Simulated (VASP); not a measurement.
IrS, 2 atoms in the cell. The typed cell holds 2 atoms: a = 3.769 Å, b = 3.756 Å, c = 3.763 Å, α = 60.21°, β = 60.57°, γ = 60.73°.  This cell differs from its parent crystal: atoms moved at random and the cell strained at random.

```yaml
Program: VASP 6.6.1
Task: single point
Functional: PBE
Potentials_or_basis: VASP PAW PBE potentials, release 64 (Ir, S)
Cutoff: 520 eV
k_mesh: 10 × 10 × 10
Occupations: gaussian, width 0.05 eV
Spin: no spin polarisation
Dipole_correction: no
Further_INCAR_settings: ALGO = Normal; EDIFF = 1e-07; NBANDS = 14
```

Potentials or basis: VASP PAW PBE potentials, release 64 (Ir, S).

Launch:

```sh
$ cat potpaw_PBE.64/Ir/POTCAR potpaw_PBE.64/S/POTCAR > POTCAR
$ mpirun -np 1 vasp_std > vasp.out
```

Hardware: 1 thread of Intel(R) Xeon(R) 6975P-C (Granite Rapids) (shared host).

Q: Estimate the wall time of this run.

A: It took 100 s on 1 thread of Intel(R) Xeon(R) 6975P-C (Granite Rapids), with other jobs on the host, peak memory 0.39 GiB. Counts: scf iterations 14, k points 504.
